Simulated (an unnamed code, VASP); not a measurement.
# MgSe in VASP and in the unnamed code

```
Mg Se
1.0
     0.00000    2.72550    2.72550
     2.72550    0.00000    2.72550
     2.72550    2.72550    0.00000
Mg Se
1 1
Direct
  0.00000 0.00000 0.00000
  0.50000 0.50000 0.53113
```

Alike in both runs: task electric field gradients; functional PBE; k mesh 8 × 8 × 8; occupations fermi-dirac, width 0.02 eV; no spin polarisation.

|  | VASP | unnamed code |
| --- | --- | --- |
| version | VASP 6.6.1 | unnamed code |
| potentials or method | VASP PAW PBE potentials, release 64 (Mg, Se), cutoff 520 eV | all-electron PAW with datasets made for the crystal, scalar-relativistic |

```csv
,VASP,unnamed code,unnamed code less VASP
gap on the k mesh at the Fermi level (eV),1.81,1.83,+0.018
pressure (GPa),2.3,2.4,+0.11
"traceless stress, the component that is largest in VASP (GPa)",-0.48,-0.48,+0.001
rms of the force components (eV/Å),0.176,0.176,-0.0003
size of Vzz on the site where it differs most (V/Å²),2.0,1.9,-0.12
```

Atom by atom the forces differ by 0.000 eV/Å (rms over components). The unnamed code ran all-electron here, and VASP with PAW potentials.
